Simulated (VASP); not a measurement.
# Si2Sb5Se (I4/mmm) in VASP: single point with PBE

Aim: the single point of Si2Sb5Se with PBE.

All numbers are computed with VASP 6.6.1; they aren't measurements. Logs are shortened: lines on timing, memory, paths and dates and some standing lists are left out, and cuts for length are marked.

### Step 1. The cell of the first run

It takes space group I4/mmm (No. 139, tetragonal). The conventional cell has a = 5.969 Å, b = 5.969 Å, c = 11.805 Å, α = 90.00°, β = 90.00°, γ = 90.00°. Si (site symmetry mmm) has 4 Sb at 2.95 to 2.98 Å and 2 Se at 2.98 Å within 3.9 Å. Within 3.9 Å of Sb (site symmetry -4m2) lie 2 Si at 2.95 Å and 4 Sb at 2.99 Å. Within 3.8 Å of Sb (site symmetry 4mm) lie 1 Se at 2.88 Å and 5 Sb at 2.99 to 3.03 Å. Sb (site symmetry 4/mmm) has 4 Si at 2.98 Å and 2 Sb at 3.03 Å within 3.9 Å. Within 3.8 Å of Se (site symmetry 4/mmm) lie 2 Sb at 2.88 Å and 4 Si at 2.98 Å.

The cell was generated, and may not be a known phase.

### Step 2. Single point, PBE

The input, INCAR:

```
PREC = Accurate ; ENCUT = 500
EDIFF = 1E-6 ; ISMEAR = 0
SIGMA = 0.2 ; LREAL = False
LASPH = True ; NELM = 120
ALGO = Normal ; ISIF = 2
LWAVE = False ; LCHARG = False
GGA = PE ; NBANDS = 30
GGA_COMPAT = False
```

The input, KPOINTS:

```
Automatic mesh
0
Gamma
  4 4 4
```

The input, POSCAR:

```
Si2Sb5Se
1.0
   -2.9845305948      2.9845305948      5.9023371180
    2.9845305948     -2.9845305948      5.9023371180
    2.9845305948      2.9845305948     -5.9023371180
Si Sb Se
2 5 1
Direct
    0.5000000000      0.0000000000      0.5000000000
    0.0000000000      0.5000000000      0.5000000000
    0.7500000000      0.2500000000      0.5000000000
    0.2500000000      0.7500000000      0.5000000000
    0.7435891410      0.7435891410      0.0000000000
    0.2564108590      0.2564108590      0.0000000000
    0.0000000000      0.0000000000      0.0000000000
    0.5000000000      0.5000000000      0.0000000000
```

Potentials or basis: VASP PAW PBE potentials, release 64 (Si, Sb, Se).

The run is started by

```sh
$ cat potpaw_PBE.64/Si/POTCAR potpaw_PBE.64/Sb/POTCAR potpaw_PBE.64/Se/POTCAR > POTCAR
$ mpirun -np 1 vasp_std > vasp.out
```

OUTCAR:

```text
PREC = Accurate
   ENCUT = 500
   EDIFF = 1E-6
   ISMEAR = 0
   LREAL = False
   LASPH = True
   NELM = 120
   ISIF = 2
   GGA = PE

 ion  position               nearest neighbor table
   1  0.500  0.000  0.500-   3 2.95   4 2.95   7 2.98   7 2.98
   2  0.000  0.500  0.500-   3 2.95   4 2.95   7 2.98   7 2.98
   3  0.750  0.250  0.500-   1 2.95   2 2.95   6 2.99   5 2.99   6 2.99   5 2.99
   4  0.250  0.750  0.500-   1 2.95   2 2.95   6 2.99   5 2.99   6 2.99   5 2.99
   5  0.744  0.744  0.000-   8 2.88   3 2.99   4 2.99   3 2.99   4 2.99   7 3.03
   6  0.256  0.256  0.000-   8 2.88   4 2.99   3 2.99   4 2.99   3 2.99   7 3.03
   7  0.000  0.000  0.000-   1 2.98   2 2.98   2 2.98   1 2.98   5 3.03   6 3.03
   8  0.500  0.500  0.000-   5 2.88   6 2.88

  LATTYP: Found a body centered tetragonal cell.
 ALAT       =     5.9690611896
 C/A-ratio  =     1.9776433615

  Lattice vectors:

 A1 = (  -2.9845305948,   2.9845305948,   5.9023371180)
 A2 = (   2.9845305948,  -2.9845305948,   5.9023371180)
 A3 = (   2.9845305948,   2.9845305948,  -5.9023371180)

Analysis of symmetry for initial positions (statically):
=====================================================================
 Subroutine PRICEL returns:
 Original cell was already a primitive cell.

 Routine SETGRP: Setting up the symmetry group for a
 body centered tetragonal supercell.

 Subroutine GETGRP returns: Found 16 space group operations
 (whereof 16 operations were pure point group operations)
 out of a pool of 16 trial point group operations.

The static configuration has the point symmetry D_4h.

Analysis of symmetry for dynamics (positions and initial velocities):
=====================================================================
 Subroutine PRICEL returns:
 Original cell was already a primitive cell.

 Routine SETGRP: Setting up the symmetry group for a
 body centered tetragonal supercell.

 Subroutine GETGRP returns: Found 16 space group operations
 (whereof 16 operations were pure point group operations)
 out of a pool of 16 trial point group operations.

The dynamic configuration has the point symmetry D_4h.

 Subroutine INISYM returns: Found 16 space group operations
 (whereof 16 operations are pure point group operations),
 and found     1 'primitive' translations

[... 98 lines left out ...]
   IBRION =     -1    ionic relax: 0-MD 1-quasi-New 2-CG
   NFREE  =      0    steps in history (QN), initial steepest desc. (CG)
   ISIF   =      2    stress and relaxation
   ISYM   =      2    0-nonsym 1-usesym 2-fastsym
   POTIM  = 0.5000    time-step for ionic-motion
   TEBEG  =    0.0;   TEEND  =   0.0 temperature during run
   PSTRESS=    0.0 pullay stress
   NELECT =      39.0000    total number of electrons
   NUPDOWN=      -1.0000    fix difference up-down
   EMIN   =  10.00;   EMAX   =-10.00  energy-range for DOS
   EFERMI =   0.00;   METHOD = LEGACY
   ISMEAR =     0;   SIGMA  =   0.20  broadening in eV -4-tet -1-fermi 0-gaus
   EFERMI_NEDOS =   21; number of points for ismear=-14 and -15
   IALGO  =     38    algorithm
   IMIX   =      4    mixing-type and parameters
     AMIX     =   0.40;   BMIX     =  1.00
     AMIX_MAG =   1.60;   BMIX_MAG =  1.00
  volume/ion in A,a.u.               =      26.29       177.40
  Fermi-wavevector in a.u.,A,eV,Ry     =   0.933579  1.764208 11.858423  0.871569
  Thomas-Fermi vector in A             =   2.060295
   LORBIT       =      0    0 simple, 1 ext, 2 COOP (PROOUT), +10 PAW based schemes
   GGA     = PE    functional components
   LHFCALC =     F    Hartree Fock is set to
   AEXX    =    0.0000 exact exchange contribution
   IVDW    =     0    specifies the selected vdW correction
   LEPSILON=     F    determine dielectric tensor
   LRPA    =     F    only Hartree local field effects (RPA)
 non-spin polarized calculation
 Gauss-broadening in eV      SIGMA  =   0.20
  energy-cutoff  :      500.00
  volume of cell :      210.30
 maximum number of plane-waves:      5357
 NGX is ok and might be reduce to    54

 number of electron      39.0000001 magnetization

 Free energy of the ion-electron system (eV)
  ---------------------------------------------------
  ext. energy  EPLUGINS =         0.00000000
  ---------------------------------------------------
  free energy    TOTEN  =       -33.29861806 eV

  energy without entropy =      -33.23111225  energy(sigma->0) =      -33.26486516

 E-fermi :   6.7863     XC(G=0):  -9.7132

 val. band max:        6.7547321797   @ k =  -0.2500   0.5000   0.2500
 cond. band min:       6.9195383057   @ k =   0.2500   0.2500   0.2500
 fundamental gap:      0.1648061260
 Fermi energy:         6.7863188007

 k-point     1 :       0.0000    0.0000    0.0000
  band No.  band energies     occupation
      1      -6.7871      2.00000
      2      -4.9214      2.00000
      3      -2.5490      2.00000
      4      -2.5212      2.00000
      5      -2.2341      2.00000
      6      -0.3613      2.00000
[... 418 lines left out ...]
     29      11.5414      0.00000
     30      11.5414      0.00000

------------------------ aborting loop because EDIFF is reached ----------------------------------------

  FORCE on cell =-STRESS in cart. coord.  units (eV):
  Direction    XX          YY          ZZ          XY          YZ          ZX
  --------------------------------------------------------------------------------------
  -------------------------------------------------------------------------------------
  Total       -0.2741123     -0.2741123      0.2593656      0.0000000      0.0000000     -0.0000000
  in kB       -2.0883485     -2.0883485      1.9759995      0.0000000      0.0000000     -0.0000000
  external PRESSURE =      -0.7335658 kB  Pullay stress =       0.0000000 kB

 VOLUME and BASIS-vectors are now :
 -----------------------------------------------------------------------------
  energy-cutoff  :      500.00
  volume of cell :      210.30
      direct lattice vectors                 reciprocal lattice vectors
    -2.984530595  2.984530595  5.902337118     0.000000000  0.167530533  0.084712206
     2.984530595 -2.984530595  5.902337118     0.167530533  0.000000000  0.084712206
     2.984530595  2.984530595 -5.902337118     0.167530533  0.167530533  0.000000000

 POSITION                                       TOTAL-FORCE (eV/Angst)
 -----------------------------------------------------------------------------------
      0.00000      2.98453      0.00000        -0.000000     -0.000000     -0.000000
      2.98453      0.00000      0.00000        -0.000000     -0.000000      0.000000
     -0.00000      2.98453      2.95117        -0.000000     -0.000000      0.000000
      2.98453     -0.00000      2.95117        -0.000000     -0.000000     -0.000000
      0.00000      0.00000      8.77783         0.000000      0.000000      0.021197
      0.00000      0.00000      3.02685         0.000000      0.000000     -0.021197
      0.00000      0.00000      0.00000        -0.000000     -0.000000      0.000000
      0.00000      0.00000      5.90234        -0.000000     -0.000000      0.000000
 -----------------------------------------------------------------------------------
    total drift:                                0.000000      0.000000      0.000000

  FREE ENERGIE OF THE ION-ELECTRON SYSTEM (eV)
  ---------------------------------------------------
  free  energy   TOTEN  =       -33.2986180602 eV

  energy  without entropy=      -33.2311122512  energy(sigma->0) =      -33.26486516
```

OSZICAR:

```text
N       E                     dE             d eps       ncg     rms          rms(c)
DAV:   1     0.169617171938E+03    0.16962E+03   -0.12967E+04   780   0.991E+02
DAV:   2    -0.180658501764E+02   -0.18768E+03   -0.18101E+03   962   0.169E+02
DAV:   3    -0.330485935607E+02   -0.14983E+02   -0.14624E+02   980   0.492E+01
DAV:   4    -0.333377685288E+02   -0.28917E+00   -0.28801E+00   966   0.739E+00
DAV:   5    -0.333413226325E+02   -0.35541E-02   -0.35535E-02   950   0.955E-01    0.614E+00
DAV:   6    -0.332898608644E+02    0.51462E-01   -0.10248E-01  1004   0.147E+00    0.380E+00
DAV:   7    -0.332985020574E+02   -0.86412E-02   -0.10207E-01   906   0.120E+00    0.514E-01
DAV:   8    -0.332979492320E+02    0.55283E-03   -0.81368E-03   936   0.451E-01    0.204E-01
DAV:   9    -0.332985274722E+02   -0.57824E-03   -0.24561E-03   884   0.226E-01    0.684E-02
DAV:  10    -0.332985969716E+02   -0.69499E-04   -0.13653E-04   976   0.534E-02    0.330E-02
DAV:  11    -0.332986172664E+02   -0.20295E-04   -0.32771E-05   882   0.280E-02    0.975E-03
DAV:  12    -0.332986180602E+02   -0.79377E-06   -0.48595E-06   890   0.107E-02
   1 F= -.33298618E+02 E0= -.33264865E+02  d E =-.675058E-01
```

Run time: 3.2 min. Hardware: 1 thread of Intel Xeon 8481C, shared host; peak memory 0.42 GiB.

What came out:

```yaml
Free_energy: -33.2986 eV
Pressure: -0.1 GPa
Largest_force: 0.021 eV/Å
Band_gap_on_the_k_mesh: zero (an odd number of electrons rules out a gap without spin polarisation)
```

Forces on the atoms (eV/Å):
```
Si   0.000  0.000  0.000
Si   0.000  0.000  0.000
Sb   0.000  0.000  0.000
Sb   0.000  0.000  0.000
Sb   0.000  0.000  0.021
Sb   0.000  0.000 -0.021
Sb   0.000  0.000  0.000
Se   0.000  0.000  0.000
```

Stress tensor (GPa, compression positive):
```
-0.21  0.00  0.00
 0.00 -0.21  0.00
 0.00  0.00  0.20
```

Caveat: spin-orbit coupling is left out, which moves the levels of the heavy elements; an odd number of electrons without spin polarisation forces a metal; a magnetic or distorted state may lie lower.

The gap in the log of VASP goes by the Fermi energy; the results here count the filled bands.